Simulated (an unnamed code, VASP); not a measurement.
**AlCu3: VASP beside the unnamed code**

```
Al Cu
1.0
     0.00000    2.89067    2.89067
     2.89067    0.00000    2.89067
     2.89067    2.89067    0.00000
Al Cu
1 3
Cartesian
  0.0000 0.0000 0.0000
  2.8907 2.8907 2.8907
  1.4453 1.7078 1.4453
  4.3360 4.0735 4.3360
```

Change from the starting cell: mode 4 (162.5 1/cm) frozen in, largest displacement +0.263 Å.

Alike in both runs: task single point; functional r2SCAN; k mesh 14 × 14 × 14; occupations gaussian, width 0.15 eV; no spin polarisation.

|  | VASP | unnamed code |
| --- | --- | --- |
| version | VASP 6.6.1 | unnamed code |
| potentials or method | VASP PAW PBE potentials, release 64 (Al, Cu) | scalar-relativistic, plane waves, PAW |
| plane-wave cutoff (eV) | 520 | 500 |
| valence electrons in the cell | 36 | 60 |

|  | VASP | unnamed code | unnamed code less VASP |
| --- | --- | --- | --- |
| gap on the k mesh at the Fermi level (eV) | none | none | - |
| pressure (GPa) | 7.8 | 6.9 | -0.89 |
| traceless stress, the component that is largest in VASP (GPa) | 1.46 | 1.44 | -0.014 |
| rms of the force components (eV/Å) | 0.972 | 0.961 | -0.0111 |

VASP's potentials were made for PBE, not for r2SCAN. Atom by atom the forces differ by 0.011 eV/Å (rms over components). A gap of «none» marks a metal or a gap that the smearing closes. VASP's potentials hold 36 valence electrons a cell and the unnamed code's 60, so a difference there can come from the potentials and not from the codes.

How long it took:

|  | VASP | unnamed code |
| --- | --- | --- |
| wall time | not given | 93 s |
| run on | 1 core | 2 threads |
| processor | Intel Xeon 6975P-C (Granite Rapids) | Intel Xeon at 2.5 GHz (Skylake/Cascade Lake) |
| launch command | `mpirun -np 1 vasp_std > vasp.out` | `dft run input.yaml --threads 2 --pin off --max-ram 5120MiB --backend cpu --events-out ev --progress --plain --runs-dir out` |

Each time is that of a single run on a host shared with other jobs, which can slow it. A time includes anything else that the run computed. The unnamed code was a development build.
